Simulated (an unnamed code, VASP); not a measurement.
# One calculation of SnO2, two programs

INCAR

```
ALGO = Normal
EDIFF = 1E-7
ENCUT = 520
GGA = PE
ISIF = 2
ISMEAR = 0
LASPH = T
LCHARG = T
LELF = T
LREAL = F
LVHAR = T
LWAVE = F
NBANDS = 35
NELM = 60
PREC = Accurate
SIGMA = 0.05
```

The input KPOINTS:

```
k-points
0
Gamma
  6 6 8
```

The input POSCAR:

```
SnO2
1.0
    4.8277933061      0.0000000000      0.0000000000
    0.0000000000      4.8278069700      0.0000000000
    0.0000000000      0.0000000000      3.2379014612
Sn O
2 4
Direct
    0.5000000000      0.5000000000      0.5000000000
    0.0000000000      0.0000000000      0.0000000000
    0.2699560347      0.2700139271      0.0000000000
    0.7699560347      0.2299860729      0.5000000000
    0.2300439653      0.7700139271      0.5000000000
    0.7300439653      0.7299860729      0.0000000000
```

Input for the unnamed code:

```yaml
crystal:
  lattice:
    - [4.8277933061, 0.0, 0.0]
    - [0.0, 4.82780697, 0.0]
    - [0.0, 0.0, 3.2379014612]
  atoms:
    - { symbol: Sn, position: [0.5, 0.5, 0.5] }
    - { symbol: Sn, position: [0.0, 0.0, 0.0] }
    - { symbol: O, position: [0.2699560347, 0.2700139271, 0.0] }
    - { symbol: O, position: [0.7699560347, 0.2299860729, 0.5] }
    - { symbol: O, position: [0.2300439653, 0.7700139271, 0.5] }
    - { symbol: O, position: [0.7300439653, 0.7299860729, 0.0] }
basis:
  ecutwfc: 520.0
kpoints:
  mp_grid: { grid: [6, 6, 8] }
hamiltonian:
  xc: pbe
  pseudopotentials: { kind: paw, paw: { folder: soft_1 } }
scf:
  occupations: { method: gaussian, width: 0.05 }
output:
  forces: true
  stress: true
  eigenvalues: true
```

Alike in both runs: task single point; functional PBE; k mesh 6 × 6 × 8; occupations gaussian, width 0.05 eV; no spin polarisation.

```csv
,VASP,unnamed code
version,VASP 6.6.1,unnamed code
potentials or method,"VASP PAW PBE potentials, release 64 (Sn_d, O)","scalar-relativistic, plane waves, PAW"
plane-wave cutoff (eV),520,520
valence electrons in the cell,52,52
```

|  | VASP | unnamed code | unnamed code less VASP |
| --- | --- | --- | --- |
| gap on the k mesh at the Fermi level (eV) | 0.18 | 0.19 | +0.014 |
| least direct gap on the mesh (eV) | 0.18 | 0.19 | +0.014 |
| pressure (GPa) | 10.8 | 10.5 | -0.32 |
| traceless stress, the component that is largest in VASP (GPa) | -8.81 | -8.65 | +0.157 |
| rms of the force components (eV/Å) | 2.258 | 2.241 | -0.0171 |

Atom by atom the forces differ by 0.017 eV/Å (rms over components). The functional is the same, so the differences come from potentials, cutoffs and numerics.

How long it took:

- unnamed code: 2.8 s of wall time on 2 threads of an AMD EPYC 9R45 (Zen 5), started by `dft run input.yaml --threads 2 --pin off --max-ram 4096MiB --backend cpu --events-out ev --progress --plain --runs-dir out`.

Each time is that of a single run on a shared host, so it is rough. A time includes anything else that the run computed. The unnamed code was a development build. These times show the scale of the cost.
